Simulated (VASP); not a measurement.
# InAs (pbe): relaxation of the atoms with PBE

The system is InAs (pbe).

```xyz
2
Lattice="-0.0330 3.0912 3.0912 3.0912 -0.0330 3.0912 3.0912 3.0912 -0.0330" Properties=species:S:1:pos:R:3 pbc="T T T"
In    0.0000    0.0000    0.0000
As    1.5374    1.5374    1.5374
```

This cell differs from its parent crystal: strained cell.

```yaml
Program: VASP 6.6.1
Task: relaxation of the atoms
Functional: PBE
Potentials_or_basis: VASP PAW PBE potentials, release 64 (In_d, As)
Cutoff: 450 eV
k_mesh: 12 × 12 × 12
Occupations: gaussian, width 0.1 eV
Spin: no spin polarisation
Dipole_correction: no
Further_INCAR_settings: ALGO = Normal; EDIFF = 1e-07; IBRION = 2; EDIFFG = -0.002; NSW = 60
```

```
Energy gained by relaxing : 0.5 meV/atom
Ionic steps               : 3
Pressure after relaxing   : -0.6 GPa
```

Stress tensor (GPa, compression positive):
```
-0.59  0.34  0.34
 0.34 -0.59  0.34
 0.34  0.34 -0.59
```

Step by step:
| step | energy change (eV) | largest force (eV/Å) | pressure (GPa) |
| --- | --- | --- | --- |
| 1 | 0.0000 | 0.1181 | -0.57 |
| 2 | -0.0009 | 0.0409 | -0.58 |
| 3 | -0.0010 | 0.0009 | -0.59 |

Final structure:
```cif
data_structure
_symmetry_space_group_name_H-M 'P 1'
_symmetry_Int_Tables_number 1
_cell_length_a 4.3717
_cell_length_b 4.3717
_cell_length_c 4.3717
_cell_angle_alpha 60.706
_cell_angle_beta 60.706
_cell_angle_gamma 60.706
_cell_volume 60.02
loop_
_atom_site_label
_atom_site_type_symbol
_atom_site_fract_x
_atom_site_fract_y
_atom_site_fract_z
_atom_site_occupancy
In1 In 0.99917 0.99917 0.99917 1
As1 As 0.25083 0.25083 0.25083 1
```

Levels at points of the mesh, in eV from the Fermi level:
```tsv
k point	band 6	band 7	band 8	band 9	band 10	band 11	band 12	band 13
(0.00, 0.00, 0.00)	-11.44	-0.70	-0.11	-0.11	-0.02	3.73	3.73	3.88
(0.50, 0.00, 0.00)	-10.23	-5.46	-0.97	-0.91	0.74	4.55	4.58	6.65
(0.50, 0.50, 0.00)	-9.76	-5.58	-2.19	-2.09	1.58	1.97	8.46	8.63
(0.50, 0.50, 0.50)	-10.17	-5.42	-1.01	-1.01	0.58	4.47	4.47	6.62
```

Run time: 7.2 min on 1 thread of AMD EPYC 7R13 (shared host), peak memory 0.24 GiB.

Caveat: the cell differs from its parent crystal (strained cell); spin-orbit coupling is left out, which moves the levels of the heavy elements.
